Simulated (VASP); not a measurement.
# Cr (Im-3m) in VASP: a series of runs, part 2 of 2

VASP 6.6.1. Earlier steps stand in the parts before.

**3. Single point, PBE, collinear spin, ferromagnetic start**

This run uses another cell than the first one, of 12.63 Å³/atom.

Input file INCAR:

```
PREC = Accurate ; ENCUT = 500
EDIFF = 1E-6 ; ISMEAR = -1
SIGMA = 0.1 ; LREAL = F
LASPH = T ; NELM = 200
ALGO = Normal ; ISIF = 2
LWAVE = F ; LCHARG = F
ISPIN = 2 ; MAGMOM = 3
LORBIT = 11 ; LMAXMIX = 4
GGA = PE ; NBANDS = 16
GGA_COMPAT = F
```

Input file KPOINTS:

```
Automatic mesh
0
Gamma
  13 13 13
```

Input file POSCAR:

```
Cr
1.0
   -1.4671419802      1.4671419802      1.4671419802
    1.4671419802     -1.4671419802      1.4671419802
    1.4671419802      1.4671419802     -1.4671419802
Cr
1
Direct
    0.0000000000      0.0000000000      0.0000000000
```

Potentials or basis: VASP PAW PBE potentials, release 64 (Cr_pv).

Launch:

```bash
> cat potpaw_PBE.64/Cr_pv/POTCAR > POTCAR
> mpirun -np 1 vasp_std > vasp.out
```

OUTCAR:

```text
PREC = Accurate
   ENCUT = 500
   EDIFF = 1E-6
   ISMEAR = -1
   LREAL = F
   LASPH = T
   NELM = 200
   ISIF = 2
   ISPIN = 2
   LORBIT = 11
   GGA = PE

 ion  position               nearest neighbor table
   1  0.000  0.000  0.000-

  LATTYP: Found a body centered cubic cell.
 ALAT       =     2.9342839604

  Lattice vectors:

 A1 = (  -1.4671419802,   1.4671419802,   1.4671419802)
 A2 = (   1.4671419802,  -1.4671419802,   1.4671419802)
 A3 = (   1.4671419802,   1.4671419802,  -1.4671419802)

Analysis of symmetry for initial positions (statically):
=====================================================================
 Subroutine PRICEL returns:
 Original cell was already a primitive cell.

 Routine SETGRP: Setting up the symmetry group for a
 body centered cubic supercell.

 Subroutine GETGRP returns: Found 48 space group operations
 (whereof 48 operations were pure point group operations)
 out of a pool of 48 trial point group operations.

The static configuration has the point symmetry O_h .

Analysis of symmetry for dynamics (positions and initial velocities):
=====================================================================
 Subroutine PRICEL returns:
 Original cell was already a primitive cell.

 Routine SETGRP: Setting up the symmetry group for a
 body centered cubic supercell.

 Subroutine GETGRP returns: Found 48 space group operations
 (whereof 48 operations were pure point group operations)
 out of a pool of 48 trial point group operations.

The dynamic configuration has the point symmetry O_h .

Analysis of structural, dynamic, and magnetic symmetry:
=====================================================================
 Subroutine PRICEL returns:
 Original cell was already a primitive cell.

 Routine SETGRP: Setting up the symmetry group for a
 body centered cubic supercell.

 Subroutine GETGRP returns: Found 48 space group operations
 (whereof 48 operations were pure point group operations)
 out of a pool of 48 trial point group operations.

The overall configuration has the point symmetry O_h .

 Subroutine INISYM returns: Found 48 space group operations
 (whereof 48 operations are pure point group operations),
 and found     1 'primitive' translations

----------------------------------------------------------------------------------------

                                     Primitive cell

  volume of cell :      12.6321

  direct lattice vectors                    reciprocal lattice vectors
    -1.467141980  1.467141980  1.467141980     0.000000000  0.340798646  0.340798646
     1.467141980 -1.467141980  1.467141980     0.340798646  0.000000000  0.340798646
     1.467141980  1.467141980 -1.467141980     0.340798646  0.340798646  0.000000000

  length of vectors
     2.541164452  2.541164452  2.541164452     0.481962067  0.481962067  0.481962067

  position of ions in fractional coordinates (direct lattice)
     0.000000000  0.000000000  0.000000000

  ion indices of the primitive-cell ions
   primitive index   ion index
                 1           1

----------------------------------------------------------------------------------------

 KPOINTS: Automatic mesh

Automatic generation of k-mesh.
 Grid dimensions read from file:
 generate k-points for:   13   13   13

 Generating k-lattice:

[... 49 lines left out ...]
   NGX,Y,Z   is equivalent  to a cutoff of  13.08, 13.08, 13.08 a.u.
   NGXF,Y,Z  is equivalent  to a cutoff of  26.17, 26.17, 26.17 a.u.
 SYSTEM =  unknown system
   PREC   = accura    normal or accurate (medium, high low for compatibility)
   ISTART =      0    job   : 0-new  1-cont  2-samecut
   ICHARG =      2    charge: 1-file 2-atom 10-const
   ISPIN  =      2    spin polarized calculation?
   LNONCOLLINEAR =      F non collinear calculations
   LSORBIT =      F    spin-orbit coupling
   LASPH  =      T    aspherical Exc in radial PAW
   ENCUT  =  500.0 eV  36.75 Ry    6.06 a.u.   4.63  4.63  4.63*2*pi/ulx,y,z
   NELM   =    200;   NELMIN=  2; NELMDL= -5     # of ELM steps
   EDIFF  = 0.1E-05   stopping-criterion for ELM
   LREAL  =      F    real-space projection
   EDIFFG = 0.1E-04   stopping-criterion for IOM
   NSW    =      0    number of steps for IOM
   IBRION =     -1    ionic relax: 0-MD 1-quasi-New 2-CG
   NFREE  =      0    steps in history (QN), initial steepest desc. (CG)
   ISIF   =      2    stress and relaxation
   ISYM   =      2    0-nonsym 1-usesym 2-fastsym
   POTIM  = 0.5000    time-step for ionic-motion
   TEBEG  =    0.0;   TEEND  =   0.0 temperature during run
   PSTRESS=    0.0 pullay stress
   NELECT =      12.0000    total number of electrons
   NUPDOWN=      -1.0000    fix difference up-down
   EMIN   =  10.00;   EMAX   =-10.00  energy-range for DOS
   EFERMI =   0.00;   METHOD = LEGACY
   ISMEAR =    -1;   SIGMA  =   0.10  broadening in eV -4-tet -1-fermi 0-gaus
   EFERMI_NEDOS =   21; number of points for ismear=-14 and -15
   IALGO  =     38    algorithm
   IMIX   =      4    mixing-type and parameters
     AMIX     =   0.40;   BMIX     =  1.00
     AMIX_MAG =   1.60;   BMIX_MAG =  1.00
  volume/ion in A,a.u.               =      12.63        85.25
  Fermi-wavevector in a.u.,A,eV,Ry     =   1.609323  3.041179 35.237990  2.589919
  Thomas-Fermi vector in A             =   2.705051
   LORBIT       =     11    0 simple, 1 ext, 2 COOP (PROOUT), +10 PAW based schemes
   GGA     = PE    functional components
   LHFCALC =     F    Hartree Fock is set to
   AEXX    =    0.0000 exact exchange contribution
   IVDW    =     0    specifies the selected vdW correction
   LEPSILON=     F    determine dielectric tensor
   LRPA    =     F    only Hartree local field effects (RPA)
 spin polarized calculation
  energy-cutoff  :      500.00
  volume of cell :       12.63
 maximum number of plane-waves:       333
   NGX =  9   NGY =  9   NGZ =  9

 number of electron      12.0000011 magnetization       0.0007265

 number of electron      12.0000011 magnetization      -0.0002022

 Free energy of the ion-electron system (eV)
  ---------------------------------------------------
  ext. energy  EPLUGINS =         0.00000000
  ---------------------------------------------------
  free energy    TOTEN  =        -9.45897993 eV

  energy without entropy =       -9.43606616  energy(sigma->0) =       -9.44752305

 E-fermi :   9.7281     XC(G=0): -13.1635

 val. band max:        9.6293924002   @ k =  -0.3077   0.3077   0.2308
 cond. band min:       9.8460097266   @ k =  -0.3077   0.3077   0.1538
 fundamental gap:      0.2166173264
 Fermi energy:         9.7281219442

 spin component 1

 k-point     1 :       0.0000    0.0000    0.0000
  band No.  band energies     occupation
      1     -33.1010      1.00000
      2     -33.1010      1.00000
      3     -33.1010      1.00000
      4       2.2231      1.00000
      5       8.9332      0.99965
      6       8.9332      0.99965
[... 435 lines left out ...]
      5       7.8715      1.00000
      6       8.2350      1.00000
[... 8 lines left out ...]
     15      39.4216      0.00000
     16      40.3881      0.00000

 [... further k-points ...]

 spin component 2

 k-point     1 :       0.0000    0.0000    0.0000
  band No.  band energies     occupation
      1     -33.1013      1.00000
      2     -33.1013      1.00000
      3     -33.1013      1.00000
      4       2.2227      1.00000
      5       8.9332      0.99965
      6       8.9332      0.99965
[... 435 lines left out ...]
      5       7.8715      1.00000
      6       8.2348      1.00000
[... 8 lines left out ...]
     15      39.4214      0.00000
     16      40.3876      0.00000

 [... further k-points ...]

------------------------ aborting loop because EDIFF is reached ----------------------------------------

  FORCE on cell =-STRESS in cart. coord.  units (eV):
  Direction    XX          YY          ZZ          XY          YZ          ZX
  --------------------------------------------------------------------------------------
  -------------------------------------------------------------------------------------
  Total       -1.5508475     -1.5508475     -1.5508475      0.0000000     -0.0000000     -0.0000000
  in kB     -196.6994995   -196.6994995   -196.6994995      0.0000000     -0.0000000     -0.0000000
  external PRESSURE =    -196.6994995 kB  Pullay stress =       0.0000000 kB

 VOLUME and BASIS-vectors are now :
 -----------------------------------------------------------------------------
  energy-cutoff  :      500.00
  volume of cell :       12.63
      direct lattice vectors                 reciprocal lattice vectors
    -1.467141980  1.467141980  1.467141980     0.000000000  0.340798646  0.340798646
     1.467141980 -1.467141980  1.467141980     0.340798646  0.000000000  0.340798646
     1.467141980  1.467141980 -1.467141980     0.340798646  0.340798646  0.000000000

 POSITION                                       TOTAL-FORCE (eV/Angst)
 -----------------------------------------------------------------------------------
      0.00000      0.00000      0.00000        -0.000000     -0.000000     -0.000000
 -----------------------------------------------------------------------------------
    total drift:                                0.000000     -0.000000      0.000000

  FREE ENERGIE OF THE ION-ELECTRON SYSTEM (eV)
  ---------------------------------------------------
  free  energy   TOTEN  =        -9.4589799297 eV

  energy  without entropy=       -9.4360661648  energy(sigma->0) =       -9.44752305

 total charge

# of ion       s       p       d       tot
------------------------------------------
    1        0.409   6.352   4.115  10.876

 magnetization (x)

# of ion       s       p       d       tot
------------------------------------------
    1        0.000  -0.000   0.000   0.000
```

OSZICAR:

```text
N       E                     dE             d eps       ncg     rms          rms(c)
DAV:   1     0.810790560224E+02    0.81079E+02   -0.60824E+03  5488   0.821E+02
DAV:   2    -0.831697664334E+01   -0.89396E+02   -0.85135E+02  5824   0.243E+02
DAV:   3    -0.981575976922E+01   -0.14988E+01   -0.14953E+01  6080   0.347E+01
DAV:   4    -0.982153011401E+01   -0.57703E-02   -0.57702E-02  6256   0.215E+00
DAV:   5    -0.982157803262E+01   -0.47919E-04   -0.47920E-04  6200   0.176E-01    0.171E+01
DAV:   6    -0.940350259251E+01    0.41808E+00   -0.23389E+00  5480   0.264E+01    0.369E+00
DAV:   7    -0.945913988902E+01   -0.55637E-01   -0.18970E-01  5592   0.325E+00    0.214E+00
DAV:   8    -0.946207272583E+01   -0.29328E-02   -0.50826E-03  6104   0.913E-01    0.978E-01
DAV:   9    -0.945869519576E+01    0.33775E-02   -0.17477E-03  5856   0.463E-01    0.260E-01
DAV:  10    -0.945896876927E+01   -0.27357E-03   -0.33278E-04  5768   0.204E-01    0.542E-02
DAV:  11    -0.945898087011E+01   -0.12101E-04   -0.16119E-05  6160   0.330E-02    0.206E-02
DAV:  12    -0.945897992967E+01    0.94045E-06   -0.22571E-06  5128   0.130E-02
   1 F= -.94589799E+01 E0= -.94475230E+01  d E =-.229138E-01  mag=    -0.0001
```

It took 25 s on 1 thread of Intel Xeon 8481C, shared host; peak memory 0.14 GiB.

Results:

| Item | Value |
| --- | --- |
| Free energy | -9.4590 eV |
| Pressure | -19.7 GPa |
| Band gap on the k mesh | zero (filled and empty bands overlap) |
| Net moment | 0.00 μB per cell |
| Valence electrons inside the program's atomic spheres | Cr 10.88 |

Caveat: the cell stands under tension; an empty level that is flat over the whole mesh can mark a ghost state of the potentials, or a narrow d or f band; the moments typed at the start vanished in this run.

**4. Single point, PBE, collinear spin, ferromagnetic start**

This run uses another cell than the first one, of 11.03 Å³/atom.

Input file INCAR:

```
PREC = Accurate ; ENCUT = 500
EDIFF = 1E-6 ; ISMEAR = -1
SIGMA = 0.1 ; LREAL = False
LASPH = True ; NELM = 200
ALGO = Normal ; ISIF = 2
LWAVE = False ; LCHARG = True
ISPIN = 2 ; MAGMOM = 3
LORBIT = 11 ; LMAXMIX = 4
GGA = PE ; LELF = True
LVHAR = True ; NBANDS = 16
GGA_COMPAT = False
```

Input file KPOINTS:

```
regular mesh
0
Gamma
  13 13 13
```

Input file POSCAR:

```
Cr
1.0
   -1.4024244580      1.4024244580      1.4024244580
    1.4024244580     -1.4024244580      1.4024244580
    1.4024244580      1.4024244580     -1.4024244580
Cr
1
Direct
    0.0000000000      0.0000000000      0.0000000000
```

Launch:

```bash
> cat potpaw_PBE.64/Cr_pv/POTCAR > POTCAR
> mpirun -np 1 vasp_std > vasp.out
```

Run time: 26 s. Hardware: 1 thread of Intel Xeon 8481C, shared host; peak memory 0.14 GiB.

The run converged. Its results:

| Quantity | Value |
| --- | --- |
| Free energy | -9.5111 eV |
| Pressure | 12.5 GPa |
| Band gap on the k mesh | zero (filled and empty bands overlap) |
| Net moment | 0.00 μB per cell |
| Valence electrons inside the program's atomic spheres | Cr 11.16 |

Levels at points of the mesh, in eV from the Fermi level:
Spin up:
```csv
k point,band 3,band 4,band 5,band 6,band 7,band 8,band 9,band 10
"(0.00, 0.00, 0.00)",-42.68,-8.03,-0.99,-0.99,-0.99,1.19,1.19,7.11
```
Spin down:
```
           k point  band 2  band 3  band 4  band 5  band 6  band 7  band 8  band 9  band 10  band 11
(0.00, 0.00, 0.00)  -42.68  -42.68   -8.03   -0.99   -0.99   -0.99    1.19    1.19     7.11    22.65
```

Caveat: the cell stands under pressure; the moments typed at the start vanished in this run.

The gap in the log of VASP goes by the Fermi energy; the results here count the filled bands.